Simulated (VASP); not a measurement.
A run of VASP 6.6.1 is set up as follows.

INCAR

```
SYSTEM = Ba2TiO4
PREC = Accurate
ENCUT = 600
EDIFF = 1E-6
ISMEAR = 0
SIGMA = 0.1
LREAL = .False.
LASPH = .True.
NELM = 200
ALGO = Normal
ISIF = 2
LWAVE = .False.
LCHARG = .False.
ISPIN = 2
MAGMOM = 0 0 1 0 0 0 0
LORBIT = 11
LMAXMIX = 4
GGA = PE
NBANDS = 41
GGA_COMPAT = .False.
```

The input KPOINTS:

```
regular mesh
0
Gamma
  4 4 4
  0 0 0
```

The input POSCAR:

```
Ba2TiO4
1.0
    0.0000000000      3.9217415200      3.9217415200
    3.9217415200      0.0000000000      3.9217415200
    3.9217415200      3.9217415200      0.0000000000
Ba Ti O
2 1 4
Direct
    0.5000000000      0.5000000000      0.5000000000
    0.2500000000      0.2500000000      0.2500000000
    0.7500000000      0.7500000000      0.7500000000
    0.1017994300      0.1017994300      0.1017994300
    0.1017994300      0.1017994300      0.6946017000
    0.1017994300      0.6946017000      0.1017994300
    0.6946017000      0.1017994300      0.1017994300
```

Potentials or basis: VASP PAW PBE potentials, release 64 (Ba_sv, Ti_sv, O).

Command:

```sh
$ cat potpaw_PBE.64/Ba_sv/POTCAR potpaw_PBE.64/Ti_sv/POTCAR potpaw_PBE.64/O/POTCAR > POTCAR
$ mpirun -np 1 vasp_std > vasp.out
```

(1) What does it give for the largest force?

(2) What does it give for the pressure?

(3) What does it give for the band gap on the k mesh?

(4) What does it give for the net moment?

Answers

(1) 3.712 eV/Å.

(2) 22.1 GPa.

(3) zero (filled and empty bands overlap).

(4) 0.00 μB per cell.

Caveat: the cell stands under pressure; spin-orbit coupling is left out, which moves the levels of the heavy elements; forces of over 1 eV/Å act on the atoms, so gaps and moduli don't describe the material at rest.

Cost: the PBE single point behind this (7 atoms in its input) took 5.4 min of wall time on one MPI rank of virtual AMD Turin. The host was shared with other jobs, which can slow a run.
